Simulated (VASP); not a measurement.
# SrTiO3 (Pm-3m) in VASP: notebook

Runs on SrTiO3. Level: PBE. Tasks: single point.

All numbers are computed with VASP 6.6.1; they aren't measurements. Logs are shortened: lines on timing, memory, paths and dates and some standing lists are left out, and cuts for length are marked.

## 1. The cell of the first run

The structure is cubic, space group Pm-3m (No. 221). The conventional cell has a = 3.931 Å, b = 3.931 Å, c = 3.931 Å, α = 90.00°, β = 90.00°, γ = 90.00°. Within 3.7 Å of Sr (site symmetry m-3m) lie 12 O at 2.78 Å and 8 Ti at 3.40 Å. Within 2.6 Å of Ti (site symmetry m-3m) lie 6 O at 1.97 Å. O (site symmetry 4/mmm) has 2 Ti at 1.97 Å within 2.6 Å.

## 2. Single point, PBE (12.15 Å³/atom)

Input file INCAR:

```
ALGO = Normal
EDIFF = 1E-6
ENCUT = 600
GGA = PE
GGA_COMPAT = F
ISIF = 2
ISMEAR = 0
LASPH = T
LCHARG = F
LREAL = F
LWAVE = F
NBANDS = 28
NELM = 120
PREC = Accurate
SIGMA = 0.01
```

Input file KPOINTS:

```
k-points
0
Gamma
  8 8 8
```

Input file POSCAR:

```
SrTiO3
1.0
    3.9308616808      0.0000000000      0.0000000000
    0.0000000000      3.9308616808      0.0000000000
    0.0000000000      0.0000000000      3.9308616808
Sr Ti O
1 1 3
Direct
    0.5000000000      0.5000000000      0.5000000000
    0.0000000000      0.0000000000      0.0000000000
    0.5000000000      0.0000000000      0.0000000000
    0.0000000000      0.5000000000      0.0000000000
    0.0000000000      0.0000000000      0.5000000000
```

Potentials or basis: VASP PAW PBE potentials, release 64 (Sr_sv, Ti_sv, O).

The run is started by

```
> cat potpaw_PBE.64/Sr_sv/POTCAR potpaw_PBE.64/Ti_sv/POTCAR potpaw_PBE.64/O/POTCAR > POTCAR
> mpirun -np 1 vasp_std > vasp.out
```

OUTCAR:

```text
EDIFF = 1E-6
   ENCUT = 600
   GGA = PE
   ISIF = 2
   ISMEAR = 0
   LASPH = T
   LREAL = F
   NELM = 120
   PREC = Accurate

 ion  position               nearest neighbor table
   1  0.500  0.500  0.500-   3 2.78   4 2.78   5 2.78   3 2.78   4 2.78   3 2.78   5 2.78   3 2.78
                             4 2.78   5 2.78   4 2.78   5 2.78   2 3.40   2 3.40   2 3.40   2 3.40
   2  0.000  0.000  0.000-   3 1.97   4 1.97   5 1.97   5 1.97   4 1.97   3 1.97   1 3.40   1 3.40
                             1 3.40   1 3.40   1 3.40   1 3.40   1 3.40   1 3.40
   3  0.500  0.000  0.000-   2 1.97   2 1.97   1 2.78   1 2.78   1 2.78   1 2.78
   4  0.000  0.500  0.000-   2 1.97   2 1.97   1 2.78   1 2.78   1 2.78   1 2.78
   5  0.000  0.000  0.500-   2 1.97   2 1.97   1 2.78   1 2.78   1 2.78   1 2.78

  LATTYP: Found a simple cubic cell.
 ALAT       =     3.9308616808

  Lattice vectors:

 A1 = (   3.9308616808,   0.0000000000,   0.0000000000)
 A2 = (   0.0000000000,   3.9308616808,   0.0000000000)
 A3 = (   0.0000000000,   0.0000000000,   3.9308616808)

Analysis of symmetry for initial positions (statically):
=====================================================================
 Subroutine PRICEL returns:
 Original cell was already a primitive cell.

 Routine SETGRP: Setting up the symmetry group for a
 simple cubic supercell.

 Subroutine GETGRP returns: Found 48 space group operations
 (whereof 48 operations were pure point group operations)
 out of a pool of 48 trial point group operations.

The static configuration has the point symmetry O_h .

Analysis of symmetry for dynamics (positions and initial velocities):
=====================================================================
 Subroutine PRICEL returns:
 Original cell was already a primitive cell.

 Routine SETGRP: Setting up the symmetry group for a
 simple cubic supercell.

 Subroutine GETGRP returns: Found 48 space group operations
 (whereof 48 operations were pure point group operations)
 out of a pool of 48 trial point group operations.

The dynamic configuration has the point symmetry O_h .

 Subroutine INISYM returns: Found 48 space group operations
 (whereof 48 operations are pure point group operations),
 and found     1 'primitive' translations

----------------------------------------------------------------------------------------

                                     Primitive cell

  volume of cell :      60.7384
[... 96 lines left out ...]
   LREAL  =      F    real-space projection
   EDIFFG = 0.1E-04   stopping-criterion for IOM
   NSW    =      0    number of steps for IOM
   IBRION =     -1    ionic relax: 0-MD 1-quasi-New 2-CG
   NFREE  =      0    steps in history (QN), initial steepest desc. (CG)
   ISIF   =      2    stress and relaxation
   ISYM   =      2    0-nonsym 1-usesym 2-fastsym
   POTIM  = 0.5000    time-step for ionic-motion
   TEBEG  =    0.0;   TEEND  =   0.0 temperature during run
   PSTRESS=    0.0 pullay stress
   NELECT =      40.0000    total number of electrons
   NUPDOWN=      -1.0000    fix difference up-down
   EMIN   =  10.00;   EMAX   =-10.00  energy-range for DOS
   EFERMI =   0.00;   METHOD = LEGACY
   ISMEAR =     0;   SIGMA  =   0.01  broadening in eV -4-tet -1-fermi 0-gaus
   EFERMI_NEDOS =   21; number of points for ismear=-14 and -15
   IALGO  =     38    algorithm
   IMIX   =      4    mixing-type and parameters
     AMIX     =   0.40;   BMIX     =  1.00
     AMIX_MAG =   1.60;   BMIX_MAG =  1.00
  volume/ion in A,a.u.               =      12.15        81.98
  Fermi-wavevector in a.u.,A,eV,Ry     =   1.424318  2.691571 27.601904  2.028683
  Thomas-Fermi vector in A             =   2.544822
   LORBIT       =      0    0 simple, 1 ext, 2 COOP (PROOUT), +10 PAW based schemes
   GGA     = PE    functional components
   LHFCALC =     F    Hartree Fock is set to
   AEXX    =    0.0000 exact exchange contribution
   IVDW    =     0    specifies the selected vdW correction
   LEPSILON=     F    determine dielectric tensor
   LRPA    =     F    only Hartree local field effects (RPA)
 non-spin polarized calculation
 Gauss-broadening in eV      SIGMA  =   0.01
  energy-cutoff  :      600.00
  volume of cell :       60.74
 maximum number of plane-waves:      2048
 NGX is ok and might be reduce to    32

 number of electron      39.9999974 magnetization

 Free energy of the ion-electron system (eV)
  ---------------------------------------------------
  ext. energy  EPLUGINS =         0.00000000
  ---------------------------------------------------
  free energy    TOTEN  =       -40.10790154 eV

  energy without entropy =      -40.10790154  energy(sigma->0) =      -40.10790154

 E-fermi :   4.2091     XC(G=0): -11.1664

 val. band max:        4.0026563120   @ k =   0.5000   0.5000   0.5000
 cond. band min:       5.8217198415   @ k =   0.0000   0.0000   0.0000
 fundamental gap:      1.8190635295
 Fermi energy:         4.2091036308

 k-point     1 :       0.0000    0.0000    0.0000
  band No.  band energies     occupation
      1     -52.5440      2.00000
      2     -28.8478      2.00000
      3     -28.7778      2.00000
      4     -28.7778      2.00000
      5     -28.7778      2.00000
      6     -13.3535      2.00000
[... 733 lines left out ...]
     27      12.1464      0.00000
     28      12.6410      0.00000

 [... further k-points ...]

------------------------ aborting loop because EDIFF is reached ----------------------------------------

  FORCE on cell =-STRESS in cart. coord.  units (eV):
  Direction    XX          YY          ZZ          XY          YZ          ZX
  --------------------------------------------------------------------------------------
  -------------------------------------------------------------------------------------
  Total        0.4543399      0.4543399      0.4543399      0.0000000      0.0000000     -0.0000000
  in kB       11.9847283     11.9847283     11.9847283      0.0000000      0.0000000     -0.0000000
  external PRESSURE =      11.9847283 kB  Pullay stress =       0.0000000 kB

 VOLUME and BASIS-vectors are now :
 -----------------------------------------------------------------------------
  energy-cutoff  :      600.00
  volume of cell :       60.74
      direct lattice vectors                 reciprocal lattice vectors
     3.930861681  0.000000000  0.000000000     0.254397148  0.000000000  0.000000000
     0.000000000  3.930861681  0.000000000     0.000000000  0.254397148  0.000000000
     0.000000000  0.000000000  3.930861681     0.000000000  0.000000000  0.254397148

 POSITION                                       TOTAL-FORCE (eV/Angst)
 -----------------------------------------------------------------------------------
      1.96543      1.96543      1.96543         0.000000      0.000000      0.000000
      0.00000      0.00000      0.00000         0.000000      0.000000      0.000000
      1.96543      0.00000      0.00000         0.000000      0.000000      0.000000
      0.00000      1.96543      0.00000         0.000000      0.000000      0.000000
      0.00000      0.00000      1.96543         0.000000      0.000000      0.000000
 -----------------------------------------------------------------------------------
    total drift:                                0.000000      0.000000     -0.000000

  FREE ENERGIE OF THE ION-ELECTRON SYSTEM (eV)
  ---------------------------------------------------
  free  energy   TOTEN  =       -40.1079015434 eV

  energy  without entropy=      -40.1079015434  energy(sigma->0) =      -40.10790154
```

OSZICAR:

```text
N       E                     dE             d eps       ncg     rms          rms(c)
DAV:   1     0.451396784626E+03    0.45140E+03   -0.22526E+04  1960   0.171E+03
DAV:   2    -0.306003387216E+01   -0.45446E+03   -0.43397E+03  2208   0.454E+02
DAV:   3    -0.478487624698E+02   -0.44789E+02   -0.44399E+02  2292   0.142E+02
DAV:   4    -0.504373554111E+02   -0.25886E+01   -0.25832E+01  3308   0.289E+01
DAV:   5    -0.504790964306E+02   -0.41741E-01   -0.41720E-01  2596   0.340E+00    0.259E+01
DAV:   6    -0.401514835242E+02    0.10328E+02   -0.53434E+01  2772   0.640E+01    0.142E+01
DAV:   7    -0.402008657229E+02   -0.49382E-01   -0.83710E+00  2560   0.215E+01    0.106E+01
DAV:   8    -0.401426370570E+02    0.58229E-01   -0.12648E+00  2376   0.116E+01    0.312E+00
DAV:   9    -0.401224953719E+02    0.20142E-01   -0.27503E-01  2568   0.426E+00    0.125E+00
DAV:  10    -0.401123699537E+02    0.10125E-01   -0.96008E-02  2488   0.231E+00    0.641E-01
DAV:  11    -0.401079992237E+02    0.43707E-02   -0.19831E-02  3116   0.133E+00    0.148E-01
DAV:  12    -0.401079483472E+02    0.50877E-04   -0.13697E-03  2384   0.392E-01    0.132E-01
DAV:  13    -0.401079251355E+02    0.23212E-04   -0.22835E-04  3128   0.125E-01    0.536E-02
DAV:  14    -0.401079057454E+02    0.19390E-04   -0.31411E-04  2228   0.114E-01    0.307E-02
DAV:  15    -0.401079018189E+02    0.39265E-05   -0.62015E-05  2708   0.646E-02    0.157E-02
DAV:  16    -0.401079015434E+02    0.27550E-06   -0.34073E-06  2108   0.171E-02
   1 F= -.40107902E+02 E0= -.40107902E+02  d E =0.000000E+00
```

stdout:

```text
POSCAR found type information on POSCAR SrTiO
 POSCAR found :  3 types and       5 ions
 scaLAPACK will be used
 LDA part: xc-table for (Slater+PW92), standard interpolation
 POSCAR, INCAR and KPOINTS ok, starting setup
 FFT: planning ... GRIDC
 FFT: planning ... GRID_SOFT
 FFT: planning ... GRID
 WAVECAR not read
 entering main loop
```

Wall time 92 s (1 thread of Intel Xeon 8481C, shared host); peak memory 0.23 GiB.

What came out:

| Property | Result |
| --- | --- |
| Free energy | -40.1079 eV |
| Pressure | 1.2 GPa |
| Band gap on the k mesh | 1.82 eV (least direct gap 2.19 eV) |

A k mesh can miss the band edges.

## 3. Single point, PBE (12.39 Å³/atom)

This run uses another cell than the first one, of 12.39 Å³/atom.

Input file INCAR:

```
SYSTEM = SrTiO3
PREC = Accurate
ENCUT = 600
EDIFF = 1E-6
ISMEAR = 0
SIGMA = 0.01
LREAL = .FALSE.
LASPH = .TRUE.
NELM = 120
ALGO = Normal
ISIF = 2
LWAVE = .FALSE.
LCHARG = .TRUE.
GGA = PE
LELF = .TRUE.
LVHAR = .TRUE.
NBANDS = 28
GGA_COMPAT = .FALSE.
```

Input file KPOINTS:

```
Automatic mesh
0
G
  8 8 8
  0 0 0
```

Changes to POSCAR since step 2:

```diff
@@ -2,5 +2,5 @@
 1.0
-    3.9308616808      0.0000000000      0.0000000000
-    0.0000000000      3.9308616808      0.0000000000
-    0.0000000000      0.0000000000      3.9308616808
+    3.9563874719      0.0000000000      0.0000000000
+    0.0000000000      3.9563874719      0.0000000000
+    0.0000000000      0.0000000000      3.9563874719
 Sr Ti O
```

Potentials or basis: VASP PAW PBE potentials, release 64 (Sr_sv, Ti_sv, O).

The run is started by

```
> cat potpaw_PBE.64/Sr_sv/POTCAR potpaw_PBE.64/Ti_sv/POTCAR potpaw_PBE.64/O/POTCAR > POTCAR
> mpirun -np 1 vasp_std > vasp.out
```

It took 44 s on 1 thread of Intel Xeon (Emerald Rapids), shared host; peak memory 0.23 GiB.

It converged, with:

```yaml
Free_energy: -40.1070 eV
Pressure: -2.1 GPa
Band_gap_on_the_k_mesh: 1.78 eV (least direct gap 2.16 eV)
```

Levels at points of the mesh, in eV from the valence-band top:
```tsv
k point	band 18	band 19	band 20	band 21	band 22	band 23
(0.00, 0.00, 0.00)	-0.38	-0.38	-0.38	1.78	1.78	1.78
(0.50, 0.00, 0.00)	-1.87	-0.73	-0.73	1.94	3.58	3.58
(0.50, 0.50, 0.00)	-1.53	-1.53	-0.09	3.59	3.59	4.02
(0.50, 0.50, 0.50)	0.00	0.00	0.00	4.22	4.22	4.22
```

A k mesh can miss the band edges.
